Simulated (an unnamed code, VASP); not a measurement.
## Two plane-wave programs on TiAl3

```
Ti Al
1.0
     2.78139    0.00000    0.00000
     0.00000    4.67107    0.00000
     0.00000    0.00000    4.89340
Ti Al
1 3
Direct
  0.00000 0.50000 0.16317
  0.50000 0.50000 0.66405
  0.50000 0.00000 0.33311
  0.98475 0.99092 0.83967
```

Alike in both runs: task single point; functional PBEsol; k mesh 18 × 10 × 10; occupations gaussian, width 0.15 eV; no spin polarisation.

|  | VASP | unnamed code |
| --- | --- | --- |
| version | VASP 6.6.1 | unnamed code |
| potentials or method | VASP PAW PBE potentials, release 64 (Ti_sv, Al) | scalar-relativistic, plane waves, PAW |
| plane-wave cutoff (eV) | 500 | 420 |
| valence electrons in the cell | 21 | 21 |

|  | VASP | unnamed code | unnamed code less VASP |
| --- | --- | --- | --- |
| gap on the k mesh at the Fermi level (eV) | none | none | - |
| pressure (GPa) | 0.1 | 0.1 | -0.06 |
| traceless stress, the component that is largest in VASP (GPa) | 0.22 | 0.22 | -0.001 |
| rms of the force components (eV/Å) | 0.090 | 0.089 | -0.0005 |

VASP's potentials were made for PBE, not for PBEsol. Atom by atom the forces differ by 0.001 eV/Å (rms over components). A gap of «none» marks a metal or a gap that the smearing closes. The functional is the same, so the differences come from potentials, cutoffs and numerics.

How long it took:

- unnamed code: 78 s of wall time on 1 thread of an Intel Xeon Platinum 8488C (Sapphire Rapids), started by `dft run input.yaml --threads 1 --pin off --max-ram 2560MiB --backend cpu --events-out ev --progress --plain --runs-dir out`.

Each time is that of a single run on a host shared with other jobs, which can slow it. A run may also have computed things that aren't shown. The unnamed code was a development build. These times show the scale of the cost.
